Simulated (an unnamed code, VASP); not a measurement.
## WS2 in VASP and in the unnamed code

Contents of INCAR:

```
PREC = Accurate ; ENCUT = 400
EDIFF = 1E-6 ; ISMEAR = 0
SIGMA = 0.04 ; LREAL = False
LASPH = True ; NELM = 120
ALGO = Normal ; ISIF = 2
LWAVE = False ; LCHARG = True
LDIPOL = True ; IDIPOL = 3
DIPOL = 0.5 0.5 0.376 ; GGA = PS
IVDW = 13 ; LELF = True
LVHAR = True ; LVACPOTAV = True
NBANDS = 20 ; GGA_COMPAT = False
NELMDL = -8
```

KPOINTS

```
regular mesh
0
Gamma
  12 12 1
```

File POSCAR:

```
WS2
1.0
    3.1601063267      0.0000000000      0.0000000000
   -1.5800531634      2.7367323575      0.0000000000
    0.0000000000      0.0000000000     24.5400000000
S W
2 1
Direct
    0.6666666667      0.3333333333      0.3127442064
    0.6666666667      0.3333333333      0.4398242779
    0.3333333333      0.6666666667      0.3762788747
```

Input for the unnamed code:

```yaml
crystal:
  lattice:
    - [3.1601063267, 0.0, 0.0]
    - [-1.5800531634, 2.7367323575, 0.0]
    - [0.0, 0.0, 24.54]
  atoms:
    - { symbol: S, position: [0.6666666667, 0.3333333333, 0.3127442064] }
    - { symbol: W, position: [0.3333333333, 0.6666666667, 0.3762788747] }
    - { symbol: S, position: [0.6666666667, 0.3333333333, 0.4398242779] }
basis:
  ecutwfc: 420
kpoints:
  mp_grid: { grid: [12, 12, 1] }
hamiltonian:
  xc: pbesol
  dispersion: d4
  pseudopotentials: { kind: paw, paw: { folder: soft_1 } }
scf:
  occupations: { method: gaussian, width: 0.04 }
  n_extra_bands: 7
  max_iter: 160
output:
  forces: true
  eigenvalues: true
  write_density: true
  write_potential: true
  elf: true
  volumetric_format: npy
efield:
  axis: 3
  dipole_correction: true
```

Alike in both runs: task single point; functional PBEsol; dispersion D4; k mesh 12 × 12 × 1; occupations gaussian, width 0.04 eV; no spin polarisation.

|  | VASP | unnamed code |
| --- | --- | --- |
| version | VASP 6.6.1 | unnamed code |
| potentials or method | VASP PAW PBE potentials, release 64 (S, W_sv), cutoff 400 eV | scalar-relativistic, plane waves, PAW |
| valence electrons in the cell | 26 | 26 |

|  | VASP | unnamed code | unnamed code less VASP |
| --- | --- | --- | --- |
| gap on the k mesh at the Fermi level (eV) | 1.87 | 1.87 | -0.003 |
| least direct gap on the mesh (eV) | 1.87 | 1.87 | -0.003 |
| rms of the force components (eV/Å) | 0.012 | 0.004 | -0.0081 |

VASP's potentials were made for PBE, not for PBEsol, and the unnamed code warns of the same on its side. The unnamed code's warnings: xc potential rough in thin density.

Spin-orbit coupling is off throughout.

How long it took:

|  | VASP | unnamed code |
| --- | --- | --- |
| wall time | not given | 3.4 s |
| run on | 1 core | 2 threads |
| processor | AMD EPYC 7R43 (Zen 3) | Intel Xeon 6975P-C (Granite Rapids) |
| launch command | `mpirun -np 1 vasp_std > vasp.out` | `dft run input.yaml --threads 2 --pin off --max-ram 5120MiB --backend cpu --events-out ev --progress --plain --runs-dir out` |

Each run was timed once on a host shared with other jobs, which can slow it. A time includes anything else that the run computed. The unnamed code was a development build.
